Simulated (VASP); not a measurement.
# Te2Mo (P6_3/mmc) in VASP: further runs

Te2Mo is run at these levels: PBEsol; tasks: single point.

All numbers are computed with VASP 6.6.1; they aren't measurements. Logs are shortened: lines on timing, memory, paths and dates and some standing lists are left out, and cuts for length are marked.

### 1 The cell of the first run

The structure is hexagonal, space group P6_3/mmc (No. 194). Conventional cell: a = 3.471 Å, b = 3.471 Å, c = 13.785 Å, α = 90.00°, β = 90.00°, γ = 120.00°. Within 3.6 Å of Te (site symmetry 3m) lie 3 Mo at 2.68 Å and 7 Te at 3.47 to 3.56 Å. Mo (site symmetry -6m2) has 6 Te at 2.68 Å and 6 Mo at 3.47 Å within 3.5 Å.

### 2 Single point, PBEsol (23.97 Å³/atom)

The input, INCAR:

```
ALGO = Normal
EDIFF = 1E-6
ENCUT = 520
GGA = PS
ISIF = 2
ISMEAR = -1
LASPH = T
LCHARG = T
LELF = T
LREAL = F
LVHAR = T
LWAVE = F
NBANDS = 35
NELM = 80
PREC = Accurate
SIGMA = 0.05
```

The input, KPOINTS:

```
k-points
0
Gamma
  9 9 2
```

The input, POSCAR:

```
Te2Mo
1.0
    3.4706509280      0.0000000000      0.0000000000
   -1.7353254640      3.0056718713      0.0000000000
    0.0000000000      0.0000000000     13.7847444167
Te Mo
4 2
Direct
    0.6666666667      0.3333333333      0.3790000000
    0.3333333333      0.6666666667      0.8790000000
    0.6666666667      0.3333333333      0.1210000000
    0.3333333333      0.6666666667      0.6210000000
    0.6666666667      0.3333333333      0.7500000000
    0.3333333333      0.6666666667      0.2500000000
```

Potentials or basis: VASP PAW PBE potentials, release 64 (Te, Mo_sv).

Run with:

```console
cat potpaw_PBE.64/Te/POTCAR potpaw_PBE.64/Mo_sv/POTCAR > POTCAR
mpirun -np 1 vasp_std > vasp.out
```

OUTCAR:

```text
EDIFF = 1E-6
   ENCUT = 520
   GGA = PS
   ISIF = 2
   ISMEAR = -1
   LASPH = T
   LREAL = F
   NELM = 80
   PREC = Accurate

 ion  position               nearest neighbor table
   1  0.667  0.333  0.379-   6 2.68   6 2.68   6 2.68   3 3.56
   2  0.333  0.667  0.879-   5 2.68   5 2.68   5 2.68   4 3.56
   3  0.667  0.333  0.121-   6 2.68   6 2.68   6 2.68   1 3.56
   4  0.333  0.667  0.621-   5 2.68   5 2.68   5 2.68   2 3.56
   5  0.667  0.333  0.750-   2 2.68   4 2.68   2 2.68   4 2.68   2 2.68   4 2.68
   6  0.333  0.667  0.250-   1 2.68   3 2.68   1 2.68   3 2.68   1 2.68   3 2.68

  LATTYP: Found a hexagonal cell.
 ALAT       =     3.4706509280
 C/A-ratio  =     3.9718037632

  Lattice vectors:

 A1 = (   3.4706509280,   0.0000000000,   0.0000000000)
 A2 = (  -1.7353254640,   3.0056718713,   0.0000000000)
 A3 = (   0.0000000000,   0.0000000000,  13.7847444167)

Analysis of symmetry for initial positions (statically):
=====================================================================
 Subroutine PRICEL returns:
 Original cell was already a primitive cell.

 Routine SETGRP: Setting up the symmetry group for a
 hexagonal supercell.

 Subroutine GETGRP returns: Found 24 space group operations
 (whereof 12 operations were pure point group operations)
 out of a pool of 24 trial point group operations.

The static configuration has the point symmetry D_3d.
 The point group associated with its full space group is D_6h.

Analysis of symmetry for dynamics (positions and initial velocities):
=====================================================================
 Subroutine PRICEL returns:
 Original cell was already a primitive cell.

 Routine SETGRP: Setting up the symmetry group for a
 hexagonal supercell.

 Subroutine GETGRP returns: Found 24 space group operations
 (whereof 12 operations were pure point group operations)
 out of a pool of 24 trial point group operations.

The dynamic configuration has the point symmetry D_3d.
 The point group associated with its full space group is D_6h.

 Subroutine INISYM returns: Found 24 space group operations
 (whereof 12 operations are pure point group operations),
 and found     1 'primitive' translations

----------------------------------------------------------------------------------------

                                     Primitive cell

  volume of cell :     143.7975

  direct lattice vectors                    reciprocal lattice vectors
     3.470650928  0.000000000  0.000000000     0.288130388  0.166352157  0.000000000
    -1.735325464  3.005671871  0.000000000     0.000000000  0.332704315  0.000000000
     0.000000000  0.000000000 13.784744417     0.000000000  0.000000000  0.072543964

  length of vectors
     3.470650928  3.470650928 13.784744417     0.332704315  0.332704315  0.072543964

  position of ions in fractional coordinates (direct lattice)
     0.666666667  0.333333333  0.379000000
     0.333333333  0.666666667  0.879000000
     0.666666667  0.333333333  0.121000000
     0.333333333  0.666666667  0.621000000
     0.666666667  0.333333333  0.750000000
     0.333333333  0.666666667  0.250000000

  ion indices of the primitive-cell ions
   primitive index   ion index
                 1           1
                 2           2
                 3           3
                 4           4
                 5           5
                 6           6

----------------------------------------------------------------------------------------

 KPOINTS: k-points

Automatic generation of k-mesh.
 Grid dimensions read from file:
 generate k-points for:    9    9    2

 Generating k-lattice:

  Cartesian coordinates                     Fractional coordinates (reciprocal lattice)
     0.032014488  0.018483573  0.000000000     0.111111111 -0.000000000  0.000000000
     0.000000000  0.036967146  0.000000000     0.000000000  0.111111111  0.000000000
     0.000000000  0.000000000  0.036271982     0.000000000  0.000000000  0.500000000

  Length of vectors
     0.036967146  0.036967146  0.036271982

  Shift w.r.t. Gamma in fractional coordinates (k-lattice)
     0.000000000  0.000000000  0.000000000

 Subroutine IBZKPT returns following result:
 ===========================================

 Found     24 irreducible k-points:

 Following reciprocal coordinates:
            Coordinates               Weight
  0.000000  0.000000  0.000000      1.000000
  0.111111  0.000000  0.000000      6.000000
  0.222222  0.000000  0.000000      6.000000
  0.333333 -0.000000  0.000000      6.000000
  0.444444  0.000000  0.000000      6.000000
  0.111111  0.111111  0.000000      6.000000
[... 16 lines left out ...]
  0.333333  0.222222  0.500000     12.000000
  0.333333  0.333333  0.500000      2.000000
   k-points           NKPTS =     24   k-points in BZ     NKDIM =     24   number of bands    NBANDS=     35
   number of dos      NEDOS =    301   number of ions     NIONS =      6
   total plane-waves  NPLWV =  84672
   dimension x,y,z NGX =    28 NGY =   28 NGZ =  108
   dimension x,y,z NGXF=    56 NGYF=   56 NGZF=  216
   ions per type =               4   2
   NGX,Y,Z   is equivalent  to a cutoff of  13.41, 13.41, 13.02 a.u.
   NGXF,Y,Z  is equivalent  to a cutoff of  26.82, 26.82, 26.05 a.u.
 SYSTEM =  unknown system
   PREC   = accura    normal or accurate (medium, high low for compatibility)
   ISTART =      0    job   : 0-new  1-cont  2-samecut
   ICHARG =      2    charge: 1-file 2-atom 10-const
   ISPIN  =      1    spin polarized calculation?
   LNONCOLLINEAR =      F non collinear calculations
   LSORBIT =      F    spin-orbit coupling
   LASPH  =      T    aspherical Exc in radial PAW
   ENCUT  =  520.0 eV  38.22 Ry    6.18 a.u.   6.45  6.45 25.63*2*pi/ulx,y,z
   NELM   =     80;   NELMIN=  2; NELMDL= -5     # of ELM steps
   EDIFF  = 0.1E-05   stopping-criterion for ELM
   LREAL  =      F    real-space projection
   EDIFFG = 0.1E-04   stopping-criterion for IOM
   NSW    =      0    number of steps for IOM
   IBRION =     -1    ionic relax: 0-MD 1-quasi-New 2-CG
   NFREE  =      0    steps in history (QN), initial steepest desc. (CG)
   ISIF   =      2    stress and relaxation
   ISYM   =      2    0-nonsym 1-usesym 2-fastsym
   POTIM  = 0.5000    time-step for ionic-motion
   TEBEG  =    0.0;   TEEND  =   0.0 temperature during run
   PSTRESS=    0.0 pullay stress
   NELECT =      52.0000    total number of electrons
   NUPDOWN=      -1.0000    fix difference up-down
   EMIN   =  10.00;   EMAX   =-10.00  energy-range for DOS
   EFERMI =   0.00;   METHOD = LEGACY
   ISMEAR =    -1;   SIGMA  =   0.05  broadening in eV -4-tet -1-fermi 0-gaus
   EFERMI_NEDOS =   21; number of points for ismear=-14 and -15
   IALGO  =     38    algorithm
   IMIX   =      4    mixing-type and parameters
     AMIX     =   0.40;   BMIX     =  1.00
     AMIX_MAG =   1.60;   BMIX_MAG =  1.00
  volume/ion in A,a.u.               =      23.97       161.73
  Fermi-wavevector in a.u.,A,eV,Ry     =   1.166341  2.204065 18.508703  1.360351
  Thomas-Fermi vector in A             =   2.302855
   LORBIT       =      0    0 simple, 1 ext, 2 COOP (PROOUT), +10 PAW based schemes
   GGA     = PS    functional components
   LHFCALC =     F    Hartree Fock is set to
   AEXX    =    0.0000 exact exchange contribution
   IVDW    =     0    specifies the selected vdW correction
   LEPSILON=     F    determine dielectric tensor
   LRPA    =     F    only Hartree local field effects (RPA)
 non-spin polarized calculation
  energy-cutoff  :      520.00
  volume of cell :      143.80
 maximum number of plane-waves:      3915
 NGX is ok and might be reduce to    28

 number of electron      51.9999998 magnetization

 Free energy of the ion-electron system (eV)
  ---------------------------------------------------
  ext. energy  EPLUGINS =         0.00000000
  ---------------------------------------------------
  free energy    TOTEN  =       -39.34338265 eV

  energy without entropy =      -39.34333715  energy(sigma->0) =      -39.34335990

 E-fermi :   8.9339     XC(G=0): -10.7736

 val. band max:        8.5807963698   @ k =   0.0000   0.0000   0.0000
 cond. band min:       9.3076830167   @ k =   0.2222   0.2222   0.0000
 fundamental gap:      0.7268866469
 Fermi energy:         8.9338537147

 k-point     1 :       0.0000    0.0000    0.0000
  band No.  band energies     occupation
      1     -52.1328      2.00000
      2     -52.1328      2.00000
      3     -26.3649      2.00000
      4     -26.3649      2.00000
      5     -26.2063      2.00000
      6     -26.2063      2.00000
[... 27 lines left out ...]
     34      12.1805      0.00000
     35      14.4718      0.00000

 k-point     2 :       0.1111    0.0000    0.0000
  band No.  band energies     occupation
      1     -52.1314      2.00000
      2     -52.1314      2.00000
      3     -26.3607      2.00000
      4     -26.3607      2.00000
      5     -26.2249      2.00000
      6     -26.2249      2.00000
[... 27 lines left out ...]
     34      11.9768      0.00000
     35      15.1048      0.00000

 k-point     3 :       0.2222    0.0000    0.0000
  band No.  band energies     occupation
      1     -52.1277      2.00000
      2     -52.1277      2.00000
      3     -26.3499      2.00000
      4     -26.3499      2.00000
      5     -26.2717      2.00000
      6     -26.2717      2.00000
[... 27 lines left out ...]
     34      12.3247      0.00000
     35      14.9452      0.00000

 k-point     4 :       0.3333   -0.0000    0.0000
  band No.  band energies     occupation
      1     -52.1236      2.00000
      2     -52.1236      2.00000
      3     -26.3377      2.00000
      4     -26.3377      2.00000
      5     -26.3244      2.00000
      6     -26.3244      2.00000
[... 27 lines left out ...]
     34      12.5517      0.00000
     35      13.6264      0.00000

 k-point     5 :       0.4444    0.0000    0.0000
  band No.  band energies     occupation
      1     -52.1209      2.00000
      2     -52.1208      2.00000
      3     -26.3585      2.00000
      4     -26.3585      2.00000
      5     -26.3297      2.00000
      6     -26.3297      2.00000
[... 638 lines left out ...]
 k-point    22 :       0.2222    0.2222    0.5000
  band No.  band energies     occupation
      1     -52.1217      2.00000
      2     -52.1217      2.00000
      3     -26.3323      2.00000
      4     -26.3323      2.00000
      5     -26.3276      2.00000
      6     -26.3276      2.00000
[... 27 lines left out ...]
     34      12.2817      0.00000
     35      14.4321      0.00000

 k-point    23 :       0.3333    0.2222    0.5000
  band No.  band energies     occupation
      1     -52.1197      2.00000
      2     -52.1197      2.00000
      3     -26.3401      2.00000
      4     -26.3401      2.00000
      5     -26.3262      2.00000
      6     -26.3262      2.00000
[... 27 lines left out ...]
     34      12.3060      0.00000
     35      13.6838      0.00000

 k-point    24 :       0.3333    0.3333    0.5000
  band No.  band energies     occupation
      1     -52.1189      2.00000
      2     -52.1189      2.00000
      3     -26.3260      2.00000
      4     -26.3260      2.00000
      5     -26.3241      2.00000
      6     -26.3241      2.00000
[... 27 lines left out ...]
     34      12.3429      0.00000
     35      13.5733      0.00000

------------------------ aborting loop because EDIFF is reached ----------------------------------------

  FORCE on cell =-STRESS in cart. coord.  units (eV):
  Direction    XX          YY          ZZ          XY          YZ          ZX
  --------------------------------------------------------------------------------------
  -------------------------------------------------------------------------------------
  Total        2.5820274      2.5820274      4.2683267      0.0000000      0.0000000      0.0000000
  in kB       28.7686985     28.7686985     47.5572805      0.0000000      0.0000000      0.0000000
  external PRESSURE =      35.0315592 kB  Pullay stress =       0.0000000 kB

 VOLUME and BASIS-vectors are now :
 -----------------------------------------------------------------------------
  energy-cutoff  :      520.00
  volume of cell :      143.80
      direct lattice vectors                 reciprocal lattice vectors
     3.470650928  0.000000000  0.000000000     0.288130388  0.166352157  0.000000000
    -1.735325464  3.005671871  0.000000000     0.000000000  0.332704315  0.000000000
     0.000000000  0.000000000 13.784744417     0.000000000  0.000000000  0.072543964

 POSITION                                       TOTAL-FORCE (eV/Angst)
 -----------------------------------------------------------------------------------
      1.73533      1.00189      5.22442         0.000000      0.000000      0.537933
     -0.00000      2.00378     12.11679         0.000000      0.000000      0.537933
      1.73533      1.00189      1.66795         0.000000      0.000000     -0.537933
     -0.00000      2.00378      8.56033        -0.000000      0.000000     -0.537933
      1.73533      1.00189     10.33856         0.000000     -0.000000      0.000000
     -0.00000      2.00378      3.44619        -0.000000      0.000000      0.000000
 -----------------------------------------------------------------------------------
    total drift:                               -0.000000      0.000000     -0.000000

  FREE ENERGIE OF THE ION-ELECTRON SYSTEM (eV)
  ---------------------------------------------------
  free  energy   TOTEN  =       -39.3433826495 eV

  energy  without entropy=      -39.3433371505  energy(sigma->0) =      -39.34335990
```

Wall time 80 s (1 thread of Intel Xeon 6975P-C (Granite Rapids), shared host); peak memory 0.33 GiB.

Results:

| Item | Value |
| --- | --- |
| Free energy | -39.3434 eV |
| Pressure | 3.5 GPa |
| Largest force | 0.538 eV/Å |
| Band gap on the k mesh | 0.73 eV (least direct gap 1.10 eV) |

Forces on the atoms (eV/Å):
```
Te   0.000  0.000  0.538
Te   0.000  0.000  0.538
Te   0.000  0.000 -0.538
Te   0.000  0.000 -0.538
Mo   0.000  0.000  0.000
Mo   0.000  0.000  0.000
```

Levels at points of the mesh, in eV from the valence-band top:
```csv
k point,band 23,band 24,band 25,band 26,band 27,band 28,band 29,band 30
"(0.00, 0.00, 0.00)",-1.10,-1.10,-0.29,0.00,3.05,3.05,3.19,3.19
"(0.00, 0.00, 0.50)",-1.12,-1.12,-0.08,-0.08,3.09,3.09,3.09,3.09
```

Caveat: the cell stands under pressure; the PAW data sets were made with another functional, which shifts forces and pressure a little; spin-orbit coupling is left out, which moves the levels of the heavy elements; this functional lacks dispersion, which binds layers or chains, so the pressure and a relaxed spacing across them are unreliable.

### 3 Single point, PBEsol (24.47 Å³/atom)

This run uses another cell than the first one, of 24.47 Å³/atom.

The input, INCAR:

```
SYSTEM = Te2Mo
  PREC = Accurate
  ENCUT = 520
  EDIFF = 1E-7
  ISMEAR = -1
  SIGMA = 0.05
  LREAL = .False.
  LASPH = .True.
  NELM = 60
  ALGO = Normal
  ISIF = 2
  LWAVE = .False.
  LCHARG = .False.
  GGA = PS
  NBANDS = 35
```

The input, KPOINTS:

```
Automatic mesh
0
Gamma
  9 9 2
  0 0 0
```

Edit POSCAR of step 2 so:

```diff
@@ -2,5 +2,5 @@
 1.0
-    3.4706509280      0.0000000000      0.0000000000
-   -1.7353254640      3.0056718713      0.0000000000
-    0.0000000000      0.0000000000     13.7847444167
+    3.4945872080      0.0000000000      0.0000000000
+   -1.7472936040      3.0264012979      0.0000000000
+    0.0000000000      0.0000000000     13.8798146239
 Te Mo
```

Potentials or basis: VASP PAW PBE potentials, release 64 (Te, Mo_sv).

Run with:

```console
cat potpaw_PBE.64/Te/POTCAR potpaw_PBE.64/Mo_sv/POTCAR > POTCAR
mpirun -np 1 vasp_std > vasp.out
```

Wall time 85 s (1 thread of Intel Xeon 6975P-C (Granite Rapids), shared host); peak memory 0.33 GiB.

Results (log left out):

* Free energy: -39.3869 eV
* Pressure: 1.1 GPa
* Largest force: 0.226 eV/Å
* Band gap on the k mesh: 0.74 eV (least direct gap 1.07 eV)

Forces in eV/Å, atoms in the order of the input:
```
Te   0.000  0.000  0.226
Te   0.000  0.000  0.226
Te   0.000  0.000 -0.226
Te   0.000  0.000 -0.226
Mo   0.000  0.000  0.000
Mo   0.000  0.000  0.000
```

Stress tensor (GPa, compression positive):
```
0.71 0.00 0.00
0.00 0.71 0.00
0.00 0.00 1.99
```

Levels at points of the mesh, in eV from the valence-band top:
| k point | band 23 | band 24 | band 25 | band 26 | band 27 | band 28 | band 29 | band 30 |
| --- | --- | --- | --- | --- | --- | --- | --- | --- |
| (0.00, 0.00, 0.00) | -1.06 | -1.06 | -0.30 | 0.00 | 2.98 | 2.98 | 3.11 | 3.11 |
| (0.00, 0.00, 0.50) | -1.08 | -1.08 | -0.08 | -0.08 | 3.02 | 3.02 | 3.02 | 3.02 |

Caveat: the PAW data sets were made with another functional, which shifts forces and pressure a little; spin-orbit coupling is left out, which moves the levels of the heavy elements; this functional lacks dispersion, which binds layers or chains, so the pressure and a relaxed spacing across them are unreliable. A k mesh can miss the band edges.

### 4 Single point, PBEsol (25.46 Å³/atom)

This run uses another cell than the first one, of 25.46 Å³/atom.

The input, INCAR:

```
PREC = Accurate
ENCUT = 520
EDIFF = 1E-6
ISMEAR = -1
SIGMA = 0.05
LREAL = False
LASPH = True
NELM = 100
ALGO = Normal
ISIF = 2
LWAVE = False
LCHARG = True
GGA = PS
LELF = True
LVHAR = True
NBANDS = 35
```

The input, KPOINTS:

```
regular mesh
0
Gamma
  9 9 2
```

Edit POSCAR of step 3 so:

```diff
@@ -2,5 +2,5 @@
 1.0
-    3.4945872080      0.0000000000      0.0000000000
-   -1.7472936040      3.0264012979      0.0000000000
-    0.0000000000      0.0000000000     13.8798146239
+    3.5415000168      0.0000000000      0.0000000000
+   -1.7707500084      3.0670289820      0.0000000000
+    0.0000000000      0.0000000000     14.0661430943
 Te Mo
```

Run with:

```console
cat potpaw_PBE.64/Te/POTCAR potpaw_PBE.64/Mo_sv/POTCAR > POTCAR
mpirun -np 1 vasp_std > vasp.out
```

It took 73 s on 1 thread of Intel Xeon 6975P-C (Granite Rapids), shared host; peak memory 0.33 GiB.

It converged, with:

| Item | Value |
| --- | --- |
| Free energy | -39.3525 eV |
| Pressure | -2.9 GPa |
| Largest force | 0.325 eV/Å |
| Band gap on the k mesh | 0.76 eV (least direct gap 1.01 eV) |

Forces in eV/Å, atoms in the order of the input:
```
Te   0.000  0.000 -0.325
Te   0.000  0.000 -0.325
Te   0.000  0.000  0.325
Te   0.000  0.000  0.325
Mo   0.000  0.000  0.000
Mo   0.000  0.000  0.000
```

Stress tensor (GPa, compression positive):
```
-3.00  0.00  0.00
 0.00 -3.00  0.00
 0.00  0.00 -2.76
```

Levels at points of the mesh, in eV from the valence-band top:
```
           k point  band 22  band 23  band 24  band 25  band 26  band 27  band 28  band 29  band 30  band 31
(0.00, 0.00, 0.00)    -1.02    -1.00    -1.00    -0.32     0.00     2.84     2.84     2.96     2.96     3.05
(0.00, 0.00, 0.50)    -1.01    -1.01    -1.01    -0.08    -0.08     2.87     2.87     2.87     2.87     3.20
```

Caveat: the PAW data sets were made with another functional, which shifts forces and pressure a little; spin-orbit coupling is left out, which moves the levels of the heavy elements; this functional lacks dispersion, which binds layers or chains, so the pressure and a relaxed spacing across them are unreliable.

### 5 Overview

| cell | gap on the mesh (eV) | pressure (GPa) | largest force (eV/Å) |
| --- | --- | --- | --- |
| a = 3.471, b = 3.471, c = 13.785 Å, angles 90.0, 90.0, 120.0°, 6 atoms | 0.73 | 3.5 | 0.54 |
| a = 3.495, b = 3.495, c = 13.880 Å, angles 90.0, 90.0, 120.0°, 6 atoms | 0.74 | 1.1 | 0.23 |
| a = 3.542, b = 3.542, c = 14.066 Å, angles 90.0, 90.0, 120.0°, 6 atoms | 0.76 | -2.9 | 0.33 |

Alike in all rows: task single point; level PBEsol; potentials or basis VASP PAW PBE potentials, release 64 (Te, Mo_sv); no spin polarisation; k mesh 9 × 9 × 2; cutoff (eV) 520; smearing fermi-dirac 0.05 eV.

Caveats: the PAW data sets were made with another functional, which shifts forces and pressure a little; spin-orbit coupling is left out, which moves the levels of the heavy elements; this functional lacks dispersion, which binds layers or chains, so the pressure and a relaxed spacing across them are unreliable; the cell stands under pressure (at least some runs).

Absolute energies hang on the potentials; compare differences alone.
